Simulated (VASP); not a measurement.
# InPd2 (Fm-3m) in VASP: relaxation of cell and atoms with PBE

Aim: the relaxation of cell and atoms of InPd2 with PBE.

All numbers are computed with VASP 6.6.1; they aren't measurements. Logs are shortened: lines on timing, memory, paths and dates and some standing lists are left out, and cuts for length are marked.

### 1 The cell of the first run

It takes space group Fm-3m (No. 225, cubic). Conventional cell: a = 5.718 Å, b = 5.718 Å, c = 5.718 Å, α = 90.00°, β = 90.00°, γ = 90.00°. Within 3.3 Å of In (site symmetry m-3m) lie 8 Pd at 2.48 Å. Pd (site symmetry -43m) has 4 In at 2.48 Å and 6 Pd at 2.86 Å within 3.3 Å.

The cell was generated, and may not be a known phase.

### 2 Relaxation of cell and atoms, PBE

File INCAR:

```
PREC = Accurate ; ENCUT = 500
EDIFF = 1E-7 ; ISMEAR = 0
SIGMA = 0.1 ; LREAL = F
LASPH = T ; NELM = 120
ALGO = Normal ; ISIF = 3
LWAVE = F ; LCHARG = F
GGA = PE ; IBRION = 2
NSW = 90 ; EDIFFG = -0.04
GGA_COMPAT = F ; NELMIN = 4
```

File KPOINTS:

```
Automatic mesh
0
Gamma
  6 6 6
```

File POSCAR:

```
InPd2
1.0
    0.0000000000      2.8590386000      2.8590386000
    2.8590386000      0.0000000000      2.8590386000
    2.8590386000      2.8590386000      0.0000000000
In Pd
1 2
Direct
    0.0000000000      0.0000000000      0.0000000000
    0.2500000000      0.2500000000      0.2500000000
    0.7500000000      0.7500000000      0.7500000000
```

Potentials or basis: VASP PAW PBE potentials, release 64 (In_d, Pd).

Command:

```
$ cat potpaw_PBE.64/In_d/POTCAR potpaw_PBE.64/Pd/POTCAR > POTCAR
$ mpirun -np 1 vasp_std > vasp.out
```

OUTCAR:

```text
PREC = Accurate
   ENCUT = 500
   EDIFF = 1E-7
   ISMEAR = 0
   LREAL = F
   LASPH = T
   NELM = 120
   ISIF = 3
   GGA = PE
   IBRION = 2
   NSW = 90
   EDIFFG = -0.04
   NELMIN = 4

 ion  position               nearest neighbor table
   1  0.000  0.000  0.000-   3 2.48   3 2.48   3 2.48   2 2.48   3 2.48   2 2.48   2 2.48   2 2.48

   2  0.250  0.250  0.250-   1 2.48   1 2.48   1 2.48   1 2.48   3 2.86   3 2.86   3 2.86   3 2.86
                             3 2.86   3 2.86
   3  0.750  0.750  0.750-   1 2.48   1 2.48   1 2.48   1 2.48   2 2.86   2 2.86   2 2.86   2 2.86
                             2 2.86   2 2.86

  LATTYP: Found a face centered cubic cell.
 ALAT       =     5.7180772000

  Lattice vectors:

 A1 = (   0.0000000000,   2.8590386000,   2.8590386000)
 A2 = (   2.8590386000,   0.0000000000,   2.8590386000)
 A3 = (   2.8590386000,   2.8590386000,   0.0000000000)

Analysis of symmetry for initial positions (statically):
=====================================================================
 Subroutine PRICEL returns:
 Original cell was already a primitive cell.

 Routine SETGRP: Setting up the symmetry group for a
 face centered cubic supercell.

 Subroutine GETGRP returns: Found 48 space group operations
 (whereof 48 operations were pure point group operations)
 out of a pool of 48 trial point group operations.

The static configuration has the point symmetry O_h .

Analysis of symmetry for dynamics (positions and initial velocities):
=====================================================================
 Subroutine PRICEL returns:
 Original cell was already a primitive cell.

 Routine SETGRP: Setting up the symmetry group for a
 face centered cubic supercell.

 Subroutine GETGRP returns: Found 48 space group operations
 (whereof 48 operations were pure point group operations)
 out of a pool of 48 trial point group operations.

The dynamic configuration has the point symmetry O_h .

 Subroutine INISYM returns: Found 48 space group operations
 (whereof 48 operations are pure point group operations),
 and found     1 'primitive' translations

----------------------------------------------------------------------------------------

                                     Primitive cell

  volume of cell :      46.7401

  direct lattice vectors                    reciprocal lattice vectors
     0.000000000  2.859038600  2.859038600    -0.174883963  0.174883963  0.174883963
     2.859038600  0.000000000  2.859038600     0.174883963 -0.174883963  0.174883963
     2.859038600  2.859038600  0.000000000     0.174883963  0.174883963 -0.174883963

  length of vectors
     4.043291163  4.043291163  4.043291163     0.302907909  0.302907909  0.302907909

  position of ions in fractional coordinates (direct lattice)
     0.000000000  0.000000000  0.000000000
     0.250000000  0.250000000  0.250000000
     0.750000000  0.750000000  0.750000000

  ion indices of the primitive-cell ions
   primitive index   ion index
                 1           1
                 2           2
                 3           3

----------------------------------------------------------------------------------------

 KPOINTS: Automatic mesh

Automatic generation of k-mesh.
 Grid dimensions read from file:
 generate k-points for:    6    6    6

 Generating k-lattice:

  Cartesian coordinates                     Fractional coordinates (reciprocal lattice)
    -0.029147327  0.029147327  0.029147327     0.166666667  0.000000000  0.000000000
     0.029147327 -0.029147327  0.029147327     0.000000000  0.166666667  0.000000000
     0.029147327  0.029147327 -0.029147327     0.000000000  0.000000000  0.166666667

  Length of vectors
     0.050484651  0.050484651  0.050484651

  Shift w.r.t. Gamma in fractional coordinates (k-lattice)
     0.000000000  0.000000000  0.000000000

 Subroutine IBZKPT returns following result:
 ===========================================

 Found     16 irreducible k-points:

 Following reciprocal coordinates:
            Coordinates               Weight
  0.000000  0.000000  0.000000      1.000000
  0.166667  0.000000  0.000000      8.000000
  0.333333  0.000000  0.000000      8.000000
  0.500000  0.000000  0.000000      4.000000
  0.166667  0.166667  0.000000      6.000000
  0.333333  0.166667  0.000000     24.000000
[... 8 lines left out ...]
 -0.333333  0.333333  0.166667     24.000000
 -0.333333  0.500000  0.166667     12.000000
   k-points           NKPTS =     16   k-points in BZ     NKDIM =     16   number of bands    NBANDS=     20
   number of dos      NEDOS =    301   number of ions     NIONS =      3
   total plane-waves  NPLWV =  27000
   dimension x,y,z NGX =    30 NGY =   30 NGZ =   30
   dimension x,y,z NGXF=    60 NGYF=   60 NGZF=   60
   ions per type =               1   2
   NGX,Y,Z   is equivalent  to a cutoff of  12.33, 12.33, 12.33 a.u.
   NGXF,Y,Z  is equivalent  to a cutoff of  24.67, 24.67, 24.67 a.u.
 SYSTEM =  unknown system
   PREC   = accura    normal or accurate (medium, high low for compatibility)
   ISTART =      0    job   : 0-new  1-cont  2-samecut
   ICHARG =      2    charge: 1-file 2-atom 10-const
   ISPIN  =      1    spin polarized calculation?
   LNONCOLLINEAR =      F non collinear calculations
   LSORBIT =      F    spin-orbit coupling
   LASPH  =      T    aspherical Exc in radial PAW
   ENCUT  =  500.0 eV  36.75 Ry    6.06 a.u.   7.37  7.37  7.37*2*pi/ulx,y,z
   NELM   =    120;   NELMIN=  4; NELMDL= -5     # of ELM steps
   EDIFF  = 0.1E-06   stopping-criterion for ELM
   LREAL  =      F    real-space projection
   EDIFFG = -.4E-01   stopping-criterion for IOM
   NSW    =     90    number of steps for IOM
   IBRION =      2    ionic relax: 0-MD 1-quasi-New 2-CG
   NFREE  =      1    steps in history (QN), initial steepest desc. (CG)
   ISIF   =      3    stress and relaxation
   ISYM   =      2    0-nonsym 1-usesym 2-fastsym
   POTIM  = 0.5000    time-step for ionic-motion
   TEBEG  =    0.0;   TEEND  =   0.0 temperature during run
   PSTRESS=    0.0 pullay stress
   NELECT =      33.0000    total number of electrons
   NUPDOWN=      -1.0000    fix difference up-down
   EMIN   =  10.00;   EMAX   =-10.00  energy-range for DOS
   EFERMI =   0.00;   METHOD = LEGACY
   ISMEAR =     0;   SIGMA  =   0.10  broadening in eV -4-tet -1-fermi 0-gaus
   EFERMI_NEDOS =   21; number of points for ismear=-14 and -15
   IALGO  =     38    algorithm
   IMIX   =      4    mixing-type and parameters
     AMIX     =   0.40;   BMIX     =  1.00
     AMIX_MAG =   1.60;   BMIX_MAG =  1.00
  volume/ion in A,a.u.               =      15.58       105.14
  Fermi-wavevector in a.u.,A,eV,Ry     =   1.457749  2.754746 28.912823  2.125033
  Thomas-Fermi vector in A             =   2.574514
   LORBIT       =      0    0 simple, 1 ext, 2 COOP (PROOUT), +10 PAW based schemes
   GGA     = PE    functional components
   LHFCALC =     F    Hartree Fock is set to
   AEXX    =    0.0000 exact exchange contribution
   IVDW    =     0    specifies the selected vdW correction
   LEPSILON=     F    determine dielectric tensor
   LRPA    =     F    only Hartree local field effects (RPA)
 conjugate gradient relaxation of ions
 non-spin polarized calculation
 Gauss-broadening in eV      SIGMA  =   0.10
  energy-cutoff  :      500.00
  volume of cell :       46.74
 maximum number of plane-waves:      1243
 NGX is ok and might be reduce to    30
   NGX = 15   NGY = 15   NGZ = 15

--------------------------------------- Ionic step        1  -------------------------------------------

 number of electron      33.0000003 magnetization

 Free energy of the ion-electron system (eV)
  ---------------------------------------------------
  ext. energy  EPLUGINS =         0.00000000
  ---------------------------------------------------
  free energy    TOTEN  =       -12.26381728 eV

  energy without entropy =      -12.25589590  energy(sigma->0) =      -12.25985659

 E-fermi :  10.8663     XC(G=0): -12.6818

 val. band max:       10.7478356432   @ k =   0.5000   0.3333   0.0000
 cond. band min:      10.8861288535   @ k =  -0.3333   0.1667   0.0000
 fundamental gap:      0.1382932104
 Fermi energy:        10.8662795320

 k-point     1 :       0.0000    0.0000    0.0000
  band No.  band energies     occupation
      1      -3.5506      2.00000
      2      -3.5506      2.00000
      3      -3.5506      2.00000
      4      -3.4425      2.00000
      5      -3.4425      2.00000
      6       1.3571      2.00000
[... 12 lines left out ...]
     19      18.0233      0.00000
     20      18.0233      0.00000
[... 842 lines left out ...]
 VOLUME and BASIS-vectors are now :
 -----------------------------------------------------------------------------
  energy-cutoff  :      500.00
  volume of cell :       60.16
      direct lattice vectors                 reciprocal lattice vectors
    -0.000000000  3.109970466  3.109970466    -0.160773231  0.160773231  0.160773231
     3.109970466 -0.000000000  3.109970466     0.160773231 -0.160773231  0.160773231
     3.109970466  3.109970466  0.000000000     0.160773231  0.160773231 -0.160773231

 POSITION                                       TOTAL-FORCE (eV/Angst)
 -----------------------------------------------------------------------------------
      0.00000      0.00000      0.00000        -0.000000     -0.000000     -0.000000
      1.55499      1.55499      1.55499        -0.000000     -0.000000     -0.000000
      4.66496      4.66496      4.66496         0.000000      0.000000      0.000000
 -----------------------------------------------------------------------------------
    total drift:                                0.000000     -0.000000      0.000000

  FREE ENERGIE OF THE ION-ELECTRON SYSTEM (eV)
  ---------------------------------------------------
  free  energy   TOTEN  =       -13.7571361322 eV

  energy  without entropy=      -13.7491908018  energy(sigma->0) =      -13.75316347

--------------------------------------- Ionic step        5  -------------------------------------------

 number of electron      32.9999984 magnetization

 Free energy of the ion-electron system (eV)
  ---------------------------------------------------
  ext. energy  EPLUGINS =         0.00000000
  ---------------------------------------------------
  free energy    TOTEN  =       -13.75793775 eV

  energy without entropy =      -13.74978450  energy(sigma->0) =      -13.75386112

 E-fermi :   7.3664     XC(G=0): -11.2669

 val. band max:        7.3209278389   @ k =   0.5000   0.3333   0.0000
 cond. band min:       7.4206419260   @ k =  -0.3333   0.5000   0.1667
 fundamental gap:      0.0997140871
 Fermi energy:         7.3664261084

 k-point     1 :       0.0000    0.0000    0.0000
  band No.  band energies     occupation
      1      -6.6385      2.00000
      2      -6.6385      2.00000
      3      -6.6385      2.00000
      4      -6.5493      2.00000
      5      -6.5493      2.00000
      6      -0.5506      2.00000
[... 12 lines left out ...]
     19      13.4574      0.00000
     20      13.4574      0.00000
[... 356 lines left out ...]
 VOLUME and BASIS-vectors are now :
 -----------------------------------------------------------------------------
  energy-cutoff  :      500.00
  volume of cell :       59.78
      direct lattice vectors                 reciprocal lattice vectors
    -0.000000000  3.103408877  3.103408877    -0.161113156  0.161113156  0.161113156
     3.103408877 -0.000000000  3.103408877     0.161113156 -0.161113156  0.161113156
     3.103408877  3.103408877  0.000000000     0.161113156  0.161113156 -0.161113156

 POSITION                                       TOTAL-FORCE (eV/Angst)
 -----------------------------------------------------------------------------------
      0.00000      0.00000      0.00000         0.000000      0.000000     -0.000000
      1.55170      1.55170      1.55170         0.000000      0.000000      0.000000
      4.65511      4.65511      4.65511        -0.000000     -0.000000     -0.000000
 -----------------------------------------------------------------------------------
    total drift:                                0.000000     -0.000000      0.000000

  FREE ENERGIE OF THE ION-ELECTRON SYSTEM (eV)
  ---------------------------------------------------
  free  energy   TOTEN  =       -13.7579377495 eV

  energy  without entropy=      -13.7497844977  energy(sigma->0) =      -13.75386112

 reached required accuracy - stopping structural energy minimisation
```

Wall time 2.5 min (1 thread of Intel Xeon 8481C, shared host); peak memory 0.18 GiB.

Results:

```yaml
Free_energy: -13.7579 eV
Relaxed_volume: 19.93 Å³/atom
Relaxed_cell: a = 4.389 Å, b = 4.389 Å, c = 4.389 Å, α = 60.00°, β = 60.00°, γ = 60.00°
Space_group_after_relaxing_to_0.1_Å: Fm-3m (No. 225)
Energy_gained_by_relaxing: 498.0 meV/atom
Ionic_steps: 5
Pressure_after_relaxing: 0.0 GPa
Band_gap_on_the_k_mesh: zero (an odd number of electrons rules out a gap without spin polarisation)
```

The path:
| step | energy change (eV) | largest force (eV/Å) | pressure (GPa) | volume (Å³) |
| --- | --- | --- | --- | --- |
| 1 | 0.0000 | 0.0000 | 47.17 | 46.74 |
| 2 | 0.1612 | 0.0000 | -14.20 | 85.14 |
| 3 | -1.4876 | 0.0000 | -1.82 | 60.89 |
| 4 | -1.4933 | 0.0000 | -0.64 | 60.16 |
| 5 | -1.4941 | 0.0000 | -0.03 | 59.78 |

Final structure:
```
In Pd
1.0
     0.00000    3.10341    3.10341
     3.10341    0.00000    3.10341
     3.10341    3.10341    0.00000
In Pd
1 2
Cartesian
  0.0000 0.0000 0.0000
  1.5517 1.5517 1.5517
  4.6551 4.6551 4.6551
```

Levels at points of the mesh, in eV from the Fermi level:
```tsv
k point	band 14	band 15	band 16	band 17	band 18	band 19
(0.00, 0.00, 0.00)	-1.35	-0.72	-0.72	5.96	6.09	6.09
(0.50, 0.00, 0.00)	-2.00	-1.99	-1.99	-1.25	4.81	4.81
(0.50, 0.50, 0.00)	-1.85	-1.40	-0.77	0.42	0.77	0.77
```

Caveat: the volume moved by over 15 % at a fixed basis, so the end points are rough; spin-orbit coupling is left out, which moves the levels of the heavy elements.

The gap in the log of VASP goes by the Fermi energy; the results here count the filled bands.